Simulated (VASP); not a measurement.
# CoO (Fm-3m) in VASP: single point with PBE+U

Aim: the single point of CoO with PBE+U.

Everything below comes from runs of VASP 6.6.1. Logs are shortened: lines on timing, memory, paths and dates and some standing lists are left out, and cuts for length are marked.

### Step 1. The cell of the first run

Symmetry: Fm-3m, No. 225, cubic system. The conventional cell has a = 4.258 Å, b = 4.258 Å, c = 4.258 Å, α = 90.00°, β = 90.00°, γ = 90.00°. O (site symmetry m-3m) has 6 Co at 2.13 Å within 2.8 Å. Co (site symmetry m-3m) has 6 O at 2.13 Å within 2.8 Å.

### Step 2. Single point, PBE+U, collinear spin, ferromagnetic start

File INCAR:

```
  ALGO = Normal
  EDIFF = 1E-6
  ENCUT = 600
  GGA = PE
  GGA_COMPAT = F
  ISIF = 2
  ISMEAR = -1
  ISPIN = 2
  LASPH = T
  LCHARG = F
  LDAU = T
  LDAUJ = 0 0
  LDAUL = -1 2
  LDAUPRINT = 1
  LDAUTYPE = 2
  LDAUU = 0 3.32
  LMAXMIX = 4
  LORBIT = 11
  LREAL = F
  LWAVE = F
  MAGMOM = 0 3
  NBANDS = 18
  NELM = 200
  PREC = Accurate
  SIGMA = 0.1
```

File KPOINTS:

```
k-points
0
Gamma
  8 8 8
```

File POSCAR:

```
CoO
1.0
    0.0000000000      2.1290000000      2.1290000000
    2.1290000000      0.0000000000      2.1290000000
    2.1290000000      2.1290000000      0.0000000000
O Co
1 1
Direct
    0.5000000000      0.5000000000      0.5000000000
    0.0000000000      0.0000000000      0.0000000000
```

Potentials or basis: VASP PAW PBE potentials, release 64 (O, Co).

Run with:

```
> cat potpaw_PBE.64/O/POTCAR potpaw_PBE.64/Co/POTCAR > POTCAR
> mpirun -np 1 vasp_std > vasp.out
```

OUTCAR:

```text
EDIFF = 1E-6
   ENCUT = 600
   GGA = PE
   ISIF = 2
   ISMEAR = -1
   ISPIN = 2
   LASPH = T
   LORBIT = 11
   LREAL = F
   NELM = 200
   PREC = Accurate

 ion  position               nearest neighbor table
   1  0.500  0.500  0.500-   2 2.13   2 2.13   2 2.13   2 2.13   2 2.13   2 2.13
   2  0.000  0.000  0.000-   1 2.13   1 2.13   1 2.13   1 2.13   1 2.13   1 2.13

  LATTYP: Found a face centered cubic cell.
 ALAT       =     4.2580000000

  Lattice vectors:

 A1 = (   0.0000000000,   2.1290000000,   2.1290000000)
 A2 = (   2.1290000000,   0.0000000000,   2.1290000000)
 A3 = (   2.1290000000,   2.1290000000,   0.0000000000)

Analysis of symmetry for initial positions (statically):
=====================================================================
 Subroutine PRICEL returns:
 Original cell was already a primitive cell.

 Routine SETGRP: Setting up the symmetry group for a
 face centered cubic supercell.

 Subroutine GETGRP returns: Found 48 space group operations
 (whereof 48 operations were pure point group operations)
 out of a pool of 48 trial point group operations.

The static configuration has the point symmetry O_h .

Analysis of symmetry for dynamics (positions and initial velocities):
=====================================================================
 Subroutine PRICEL returns:
 Original cell was already a primitive cell.

 Routine SETGRP: Setting up the symmetry group for a
 face centered cubic supercell.

 Subroutine GETGRP returns: Found 48 space group operations
 (whereof 48 operations were pure point group operations)
 out of a pool of 48 trial point group operations.

The dynamic configuration has the point symmetry O_h .

Analysis of structural, dynamic, and magnetic symmetry:
=====================================================================
 Subroutine PRICEL returns:
 Original cell was already a primitive cell.

 Routine SETGRP: Setting up the symmetry group for a
 face centered cubic supercell.

 Subroutine GETGRP returns: Found 48 space group operations
 (whereof 48 operations were pure point group operations)
 out of a pool of 48 trial point group operations.

The overall configuration has the point symmetry O_h .

 Subroutine INISYM returns: Found 48 space group operations
 (whereof 48 operations are pure point group operations),
 and found     1 'primitive' translations

----------------------------------------------------------------------------------------

                                     Primitive cell

  volume of cell :      19.3000

  direct lattice vectors                    reciprocal lattice vectors
     0.000000000  2.129000000  2.129000000    -0.234852043  0.234852043  0.234852043
     2.129000000  0.000000000  2.129000000     0.234852043 -0.234852043  0.234852043
     2.129000000  2.129000000  0.000000000     0.234852043  0.234852043 -0.234852043

  length of vectors
     3.010860674  3.010860674  3.010860674     0.406775671  0.406775671  0.406775671

  position of ions in fractional coordinates (direct lattice)
     0.500000000  0.500000000  0.500000000
     0.000000000  0.000000000  0.000000000

  ion indices of the primitive-cell ions
   primitive index   ion index
                 1           1
                 2           2

----------------------------------------------------------------------------------------

 KPOINTS: k-points

Automatic generation of k-mesh.
 Grid dimensions read from file:
 generate k-points for:    8    8    8

 Generating k-lattice:

  Cartesian coordinates                     Fractional coordinates (reciprocal lattice)
    -0.029356505  0.029356505  0.029356505     0.125000000  0.000000000  0.000000000
[... 57 lines left out ...]
   ENCUT  =  600.0 eV  44.10 Ry    6.64 a.u.   6.01  6.01  6.01*2*pi/ulx,y,z
   NELM   =    200;   NELMIN=  2; NELMDL= -5     # of ELM steps
   EDIFF  = 0.1E-05   stopping-criterion for ELM
   LREAL  =      F    real-space projection
   EDIFFG = 0.1E-04   stopping-criterion for IOM
   NSW    =      0    number of steps for IOM
   IBRION =     -1    ionic relax: 0-MD 1-quasi-New 2-CG
   NFREE  =      0    steps in history (QN), initial steepest desc. (CG)
   ISIF   =      2    stress and relaxation
   ISYM   =      2    0-nonsym 1-usesym 2-fastsym
   POTIM  = 0.5000    time-step for ionic-motion
   TEBEG  =    0.0;   TEEND  =   0.0 temperature during run
   PSTRESS=    0.0 pullay stress
   NELECT =      15.0000    total number of electrons
   NUPDOWN=      -1.0000    fix difference up-down
   EMIN   =  10.00;   EMAX   =-10.00  energy-range for DOS
   EFERMI =   0.00;   METHOD = LEGACY
   ISMEAR =    -1;   SIGMA  =   0.10  broadening in eV -4-tet -1-fermi 0-gaus
   EFERMI_NEDOS =   21; number of points for ismear=-14 and -15
   IALGO  =     38    algorithm
   IMIX   =      4    mixing-type and parameters
     AMIX     =   0.40;   BMIX     =  1.00
     AMIX_MAG =   1.60;   BMIX_MAG =  1.00
  volume/ion in A,a.u.               =       9.65        65.12
  Fermi-wavevector in a.u.,A,eV,Ry     =   1.505172  2.844363 30.824598  2.265544
  Thomas-Fermi vector in A             =   2.616056
   LORBIT       =     11    0 simple, 1 ext, 2 COOP (PROOUT), +10 PAW based schemes
 LDA+U is selected, type is set to LDAUTYPE =  2
   angular momentum for each species LDAUL =    -1    2
   U (eV)           for each species LDAUU =   0.0  3.3
   J (eV)           for each species LDAUJ =   0.0  0.0
   GGA     = PE    functional components
   LHFCALC =     F    Hartree Fock is set to
   AEXX    =    0.0000 exact exchange contribution
   IVDW    =     0    specifies the selected vdW correction
   LEPSILON=     F    determine dielectric tensor
   LRPA    =     F    only Hartree local field effects (RPA)
 spin polarized calculation
  energy-cutoff  :      600.00
  volume of cell :       19.30
 maximum number of plane-waves:       660
   NGX = 13   NGY = 13   NGZ = 13

atom =   2  type =  2  l = 2

 onsite density matrix

spin component  1

  0.9680 -0.0000  0.0000  0.0000  0.0000
 -0.0000  0.9680 -0.0000 -0.0000 -0.0000
  0.0000 -0.0000  1.0096 -0.0000  0.0000
  0.0000 -0.0000 -0.0000  0.9680  0.0000
  0.0000 -0.0000  0.0000  0.0000  1.0096

spin component  2

  0.6588 -0.0000 -0.0000  0.0000 -0.0000
 -0.0000  0.6588 -0.0000  0.0000  0.0000
 -0.0000 -0.0000  0.1343 -0.0000  0.0000
  0.0000  0.0000 -0.0000  0.6588 -0.0000
 -0.0000  0.0000  0.0000 -0.0000  0.1343

 occupancies and eigenvectors

  o =  0.1343  v =  0.0000  0.0000  0.0000  0.0000  0.0000  0.0000  0.0000 -0.9366 -0.0000  0.3503      0.0000  0.0000  0.0000  0.0000  0.0000  0.0000  0.0000  0.0000  0.0000  0.0000
  o =  0.1343  v =  0.0000  0.0000  0.0000  0.0000  0.0000  0.0000  0.0000 -0.3503  0.0000 -0.9366      0.0000  0.0000  0.0000  0.0000  0.0000  0.0000  0.0000  0.0000  0.0000  0.0000
  o =  0.6588  v =  0.0000  0.0000  0.0000  0.0000  0.0000  0.0000 -0.9136 -0.0000  0.4067 -0.0000      0.0000  0.0000  0.0000  0.0000  0.0000  0.0000  0.0000  0.0000  0.0000  0.0000
  o =  0.6588  v =  0.0000  0.0000  0.0000  0.0000  0.0000  0.0000  0.4067  0.0000  0.9136 -0.0000      0.0000  0.0000  0.0000  0.0000  0.0000  0.0000  0.0000  0.0000  0.0000  0.0000
  o =  0.6588  v =  0.0000  0.0000  0.0000  0.0000  0.0000  1.0000  0.0000  0.0000  0.0000  0.0000      0.0000  0.0000  0.0000  0.0000  0.0000  0.0000  0.0000  0.0000  0.0000  0.0000
  o =  0.9680  v =  0.0000  0.1163  0.0000  0.9932 -0.0000  0.0000  0.0000  0.0000  0.0000  0.0000      0.0000  0.0000  0.0000  0.0000  0.0000  0.0000  0.0000  0.0000  0.0000  0.0000
  o =  0.9680  v =  0.0000 -0.9932 -0.0000  0.1163 -0.0000  0.0000  0.0000  0.0000  0.0000  0.0000      0.0000  0.0000  0.0000  0.0000  0.0000  0.0000  0.0000  0.0000  0.0000  0.0000
  o =  0.9680  v =  1.0000  0.0000  0.0000  0.0000  0.0000  0.0000  0.0000  0.0000  0.0000  0.0000      0.0000  0.0000  0.0000  0.0000  0.0000  0.0000  0.0000  0.0000  0.0000  0.0000
  o =  1.0096  v =  0.0000 -0.0000 -0.0034  0.0000  1.0000  0.0000  0.0000  0.0000  0.0000  0.0000      0.0000  0.0000  0.0000  0.0000  0.0000  0.0000  0.0000  0.0000  0.0000  0.0000
  o =  1.0096  v =  0.0000  0.0000 -1.0000 -0.0000 -0.0034  0.0000  0.0000  0.0000  0.0000  0.0000      0.0000  0.0000  0.0000  0.0000  0.0000  0.0000  0.0000  0.0000  0.0000  0.0000

 number of electron      15.0000007 magnetization       2.9735194

 Free energy of the ion-electron system (eV)
  ---------------------------------------------------
  ext. energy  EPLUGINS =         0.00000000
  ---------------------------------------------------
  free energy    TOTEN  =       -11.35870440 eV

  energy without entropy =      -11.24418827  energy(sigma->0) =      -11.30144633

 E-fermi :   7.3808     XC(G=0): -12.3942

 val. band max:        7.3782516125   @ k =   0.3750   0.1250   0.0000
 cond. band min:       7.3903459618   @ k =  -0.2500   0.2500   0.0000
 fundamental gap:      0.0120943493
 Fermi energy:         7.3807543427

 spin component 1

 k-point     1 :       0.0000    0.0000    0.0000
  band No.  band energies     occupation
      1     -12.1149      1.00000
      2       2.8158      1.00000
      3       2.8159      1.00000
      4       3.2642      1.00000
      5       3.2642      1.00000
      6       3.2642      1.00000
[... 1001 lines left out ...]
     17      36.3080      0.00000
     18      38.0213      0.00000

 [... further k-points ...]
[... 5 lines left out ...]
  --------------------------------------------------------------------------------------
  -------------------------------------------------------------------------------------
  Total       -0.1541236     -0.1541236     -0.1541236      0.0000000      0.0000000      0.0000000
  in kB      -12.7944817    -12.7944817    -12.7944817      0.0000000      0.0000000      0.0000000
  external PRESSURE =     -12.7944817 kB  Pullay stress =       0.0000000 kB

 VOLUME and BASIS-vectors are now :
 -----------------------------------------------------------------------------
  energy-cutoff  :      600.00
  volume of cell :       19.30
      direct lattice vectors                 reciprocal lattice vectors
     0.000000000  2.129000000  2.129000000    -0.234852043  0.234852043  0.234852043
     2.129000000  0.000000000  2.129000000     0.234852043 -0.234852043  0.234852043
     2.129000000  2.129000000  0.000000000     0.234852043  0.234852043 -0.234852043

 POSITION                                       TOTAL-FORCE (eV/Angst)
 -----------------------------------------------------------------------------------
      2.12900      2.12900      2.12900         0.000000      0.000000      0.000000
      0.00000      0.00000      0.00000        -0.000000      0.000000      0.000000
 -----------------------------------------------------------------------------------
    total drift:                                0.000000     -0.000000     -0.000000

  FREE ENERGIE OF THE ION-ELECTRON SYSTEM (eV)
  ---------------------------------------------------
  free  energy   TOTEN  =       -11.3587044022 eV

  energy  without entropy=      -11.2441882651  energy(sigma->0) =      -11.30144633

 total charge

# of ion       s       p       d       tot
------------------------------------------
    1        1.549   3.449   0.000   4.998
    2        0.298   0.363   7.144   7.804
--------------------------------------------------
tot          1.847   3.811   7.144  12.802

 magnetization (x)

# of ion       s       p       d       tot
------------------------------------------
    1        0.023   0.222   0.000   0.245
    2        0.021   0.018   2.677   2.715
--------------------------------------------------
tot          0.044   0.239   2.677   2.960
```

It took 20 s on 1 thread of Intel Xeon (Emerald Rapids), shared host; peak memory 0.16 GiB.

What came out:

```yaml
Free_energy: -11.3587 eV
Pressure: -1.3 GPa
Band_gap_on_the_k_mesh: zero (filled and empty bands overlap)
Net_moment: 2.97 μB per cell
Site_moments: O +0.24; Co +2.71 μB
Valence_electrons_inside_the_program's_atomic_spheres: O 5.00; Co 7.80
```

Eigenvalues of the final occupation matrices:
```
    site  spin  trace               eigenvalues
site 2 d     1   4.92  0.97 0.97 0.97 1.01 1.01
site 2 d     2   2.25  0.13 0.13 0.66 0.66 0.66
```

Caveat: a cell with one magnetic atom can't hold antiferromagnetic order, which such compounds often take. The state reached can hang on the start; a lower one may exist.
